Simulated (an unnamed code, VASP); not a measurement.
**Two plane-wave programs on GaN**

INCAR

```
PREC = Accurate
ENCUT = 520
EDIFF = 1E-7
ISMEAR = 0
SIGMA = 0.05
LREAL = F
LASPH = T
NELM = 100
ALGO = Normal
ISIF = 2
LWAVE = F
LCHARG = F
GGA = PE
NBANDS = 46
```

File KPOINTS:

```
regular mesh
0
Gamma
  10 10 3
```

The input POSCAR:

```
GaN
1.0
   -3.2184289111      0.0000000000      0.0000000000
   -1.6092144555     -2.7872411973      0.0000000000
   -1.2873715644      0.0000000000     10.4860608832
Ga N
4 4
Direct
    0.2710069959      0.3333333333      0.1558158435
    0.0710069959      0.3333333333      0.6558158435
    0.3043403293      0.6666666667      0.9058158435
    0.5043403293      0.6666666667      0.4058158435
   -0.0043403293      0.3333333333      0.8441841565
    0.1956596707      0.3333333333      0.3441841565
    0.6289930041      0.6666666667      0.0941841565
    0.4289930041      0.6666666667      0.5941841565
```

Input for the unnamed code:

```yaml
crystal:
  lattice:
    - [-3.2184289111, 0.0, 0.0]
    - [-1.6092144555, -2.7872411973, 0.0]
    - [-1.2873715644, 0.0, 10.4860608832]
  atoms:
    - { symbol: Ga, position: [0.2710069959, 0.3333333333, 0.1558158435] }
    - { symbol: Ga, position: [0.0710069959, 0.3333333333, 0.6558158435] }
    - { symbol: Ga, position: [0.3043403293, 0.6666666667, 0.9058158435] }
    - { symbol: Ga, position: [0.5043403293, 0.6666666667, 0.4058158435] }
    - { symbol: "N", position: [-0.0043403293, 0.3333333333, 0.8441841565] }
    - { symbol: "N", position: [0.1956596707, 0.3333333333, 0.3441841565] }
    - { symbol: "N", position: [0.6289930041, 0.6666666667, 0.0941841565] }
    - { symbol: "N", position: [0.4289930041, 0.6666666667, 0.5941841565] }
basis:
  ecutwfc: 420
kpoints:
  mp_grid: { grid: [10, 10, 3] }
hamiltonian:
  xc: pbe
scf:
  occupations: { method: gaussian, width: 0.05 }
output:
  forces: true
  stress: true
  eigenvalues: true
  write_density: true
  write_potential: true
  elf: true
  volumetric_format: npy
```

Alike in both runs: task single point; functional PBE; k mesh 10 × 10 × 3; occupations gaussian, width 0.05 eV; no spin polarisation.

|  | VASP | unnamed code |
| --- | --- | --- |
| version | VASP 6.6.1 | unnamed code |
| potentials or method | VASP PAW PBE potentials, release 64 (Ga_d, N), cutoff 520 eV | scalar-relativistic, plane waves, PAW |
| valence electrons in the cell | 72 | 72 |

The unnamed code gave:

| Item | Value |
| --- | --- |
| gap on the k mesh at the Fermi level (eV) | 0.98 |
| least direct gap on the mesh (eV) | 0.98 |
| pressure (GPa) | -0.9 |
| traceless stress, the component that is largest in VASP (GPa) | -4.73 |
| rms of the force components (eV/Å) | 0.337 |

Estimate VASP's values.

gap on the k mesh at the Fermi level (eV): 0.98; least direct gap on the mesh (eV): 0.98; pressure (GPa): -0.8; traceless stress, the component that is largest in VASP (GPa): -4.73; rms of the force components (eV/Å): 0.336.

Atom by atom the forces differ by 0.002 eV/Å (rms over components).

Cost of the runs:

|  | unnamed code | VASP |
| --- | --- | --- |
| wall time | 36 s | not given |
| run on | 2 threads | 1 core |
| processor | Arm Neoverse V1 | Intel Xeon Platinum 8259CL (Skylake/Cascade Lake) |
| launch command | `dft run input.yaml --threads 2 --pin off --max-ram 5120MiB --backend cpu --events-out ev --progress --plain --runs-dir out` | `mpirun -np 1 vasp_std > vasp.out` |

Each run was timed once on a shared host, so it is rough. A run may also have computed things that aren't shown. The unnamed code was a development build.
